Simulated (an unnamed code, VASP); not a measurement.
## Sr: VASP beside the unnamed code

```xyz
1
Lattice="0.0000 2.8472 2.8472 2.8472 0.0000 2.8472 2.8472 2.8472 0.0000" Properties=species:S:1:pos:R:3 pbc="T T T"
Sr    0.0000    0.0000    0.0000
```

Change from the starting cell: volume scaled by 0.95, PAW files.

Alike in both runs: task single point; functional LDA; k mesh 13 × 13 × 13; occupations fermi-dirac, width 0.05 eV; no spin polarisation.

|  | VASP | unnamed code |
| --- | --- | --- |
| version | VASP 6.6.1 | unnamed code |
| potentials or method | VASP PAW LDA potentials, release 64 (Sr_sv) | PAW with the unnamed code's default frozen-core files, scalar-relativistic |
| plane-wave cutoff (eV) | 520 | 420 |
| valence electrons in the cell | 10 | 10 |

|  | VASP | unnamed code | unnamed code less VASP |
| --- | --- | --- | --- |
| pressure (GPa) | 0.8 | 0.8 | -0.01 |

LDA's correlation is that of Perdew and Zunger in VASP and of Perdew and Wang (1992) in the unnamed code.

How long it took:

- unnamed code: 2.7 s of wall time on 1 thread of an Arm Neoverse V2, started by `dft run input.yaml --threads 1 --pin off --max-ram 2048MiB --backend cpu --events-out ev --progress --plain --runs-dir out`.

Each run was timed once on a host shared with other jobs, which can slow it. A time includes anything else that the run computed. The unnamed code was a development build.
